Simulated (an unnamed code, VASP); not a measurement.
# One calculation of Be3Mo2, two programs

```
Be Mo
1.0
    -1.53951    1.53951    6.50443
     1.53951   -1.53951    6.50443
     1.53951    1.53951   -6.50443
Be Mo
3 2
Direct
  0.09758 0.09758 0.00000
  0.50000 0.50000 0.00000
  0.90242 0.90242 0.00000
  0.30419 0.30419 0.00000
  0.69581 0.69581 0.00000
```

Alike in both runs: functional PBE; k mesh 8 × 8 × 8; occupations gaussian, width 0.1 eV; no spin polarisation.

The unnamed code relaxed the structure, and its values are those at the end. VASP's run is a single point on that final structure, the one shown.

```csv
,VASP,unnamed code
version,VASP 6.6.1,unnamed code
potentials or method,"VASP PAW PBE potentials, release 64 (Be, Mo_sv)","scalar-relativistic, plane waves, PAW"
plane-wave cutoff (eV),520,420
valence electrons in the cell,34,34
```

|  | VASP | unnamed code | unnamed code less VASP |
| --- | --- | --- | --- |
| gap on the k mesh at the Fermi level (eV) | none | none | - |
| pressure (GPa) | 0.5 | 0.1 | -0.34 |
| rms of the force components (eV/Å) | 0.024 | 0.012 | -0.0121 |

A gap of «none» marks a metal or a gap that the smearing closes.

The k mesh is coarse, so the values compare programs but aren't converged.

Cost of the runs:

|  | unnamed code | VASP |
| --- | --- | --- |
| wall time | 52 s | not given |
| run on | 1 thread | 1 core |
| processor | Arm Neoverse N1 | virtual AMD Turin |
| launch command | `dft run input.yaml --threads 1 --pin off --max-ram 2560MiB --backend cpu --events-out ev --progress --plain --runs-dir out` | `mpirun -np 1 vasp_std > vasp.out` |

Each run was timed once on a host shared with other jobs, which can slow it. The unnamed code's time covers its whole relaxation, of 7 steps. The unnamed code was a development build. These times show the scale of the cost.
